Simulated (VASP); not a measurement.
NbBr3:

```
Nb Br
1.0
     5.19668    0.00000    0.00000
     0.00000    5.23736    5.23736
     0.00000    0.00000   10.47472
Nb Br
2 6
Direct
  0.00000 0.00000 0.00000
  0.00000 0.00000 0.50000
  0.50000 0.00000 0.00000
  0.00000 0.00000 0.25000
  0.00000 0.50000 0.75000
  0.50000 0.00000 0.50000
  0.00000 0.00000 0.75000
  0.00000 0.50000 0.25000
```

Base run:

| Item | Value |
| --- | --- |
| Program | VASP 6.6.1 |
| Functional | PBEsol |
| Potentials or basis | VASP PAW PBE potentials, release 64 (Nb_sv, Br) |
| Cutoff | 500 eV |
| k mesh | 6 × 6 × 3 |
| Occupations | gaussian, width 0.05 eV |
| Spin | collinear spin |
| Starting moments | [1.15, -1.15, 0.0, 0.0, 0.0, 0.0, 0.0, 0.0] μB |

Its results: band gap on the k mesh zero (filled and empty bands overlap); pressure -2.1 GPa; net moment 0.00 μB per cell; site moments Nb +1.09, -1.09; Br -0.01, +0.00, +0.01 (each value once) μB.

Problem. The run is repeated on the same cell with these changes: functional from PBEsol to PBE; moments at the start from [1.15, -1.15, 0.0, 0.0, 0.0, 0.0, 0.0, 0 to [2.0, -2.0, 0.0, 0.0, 0.0, 0.0, 0.0, 0.0. What comes out?

Solution. Band gap on the k mesh zero (filled and empty bands overlap); pressure -0.1 GPa; net moment 0.00 μB per cell; site moments Nb +1.17, -1.17; Br -0.02, +0.00, +0.02 (each value once) μB.

Caveats: the PAW data sets were made with another functional, which shifts forces and pressure a little (at least some runs).

Wall-clock times with 8 atoms in the input: PBE single point, 28 min; PBEsol single point, 31 min. They ran on one MPI rank of virtual AMD Turin. Launch command: `mpirun -np 1 vasp_std > vasp.out`. The times give a sense of scale, and aren't a controlled comparison. The hosts were shared with other jobs.
